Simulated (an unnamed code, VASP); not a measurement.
**InGa3Se2: VASP beside the unnamed code**

```
In Ga Se
1.0
     6.36500    0.00000    0.00000
    -3.18250    5.51225    0.00000
     0.00000    0.00000    4.29909
In Ga Se
1 3 2
Direct
  0.00000 0.00000 0.92960
  0.50000 0.50000 0.44875
  0.50000 0.00000 0.44875
  0.00000 0.50000 0.44875
  0.66667 0.33333 0.95890
  0.33333 0.66667 0.95890
```

Change from the starting cell: species swapped into the ErCo3Ge2 type (P6mm, No. 183).

Alike in both runs: task relaxation of cell and atoms; functional PBE; k mesh 6 × 6 × 10; occupations gaussian, width 0.1 eV; no spin polarisation.

|  | VASP | unnamed code |
| --- | --- | --- |
| version | VASP 6.6.1 | unnamed code |
| potentials or method | VASP PAW PBE potentials, release 64 (In_d, Ga_d, Se) | scalar-relativistic, plane waves, PAW |
| plane-wave cutoff (eV) | 600 | 420 |
| valence electrons in the cell | 64 | 84 |

```csv
,VASP,unnamed code,unnamed code less VASP
"gap on the k mesh at the Fermi level, each at its own relaxed structure (eV)",none,none,-
relaxed volume (Å³/atom),24.62,24.61,-0.016
relaxed length of the cell vector where the two differ most in proportion (Å),6.200,6.197,-0.0025
```

A gap of «none» marks a metal or a gap that the smearing closes. VASP's potentials hold 64 valence electrons a cell and the unnamed code's 84, so a difference there can come from the potentials and not from the codes.

Time and hardware:

- unnamed code: 131 s of wall time on 1 thread of an Intel Xeon Platinum 8488C (Sapphire Rapids), started by `dft run input.yaml --threads 1 --pin off --max-ram 2560MiB --backend cpu --events-out ev --progress --plain --runs-dir out`.

Each time is that of a single run on a shared host, so it is rough. The unnamed code's time covers its whole relaxation, of 5 steps. The unnamed code was a development build. These times show the scale of the cost.
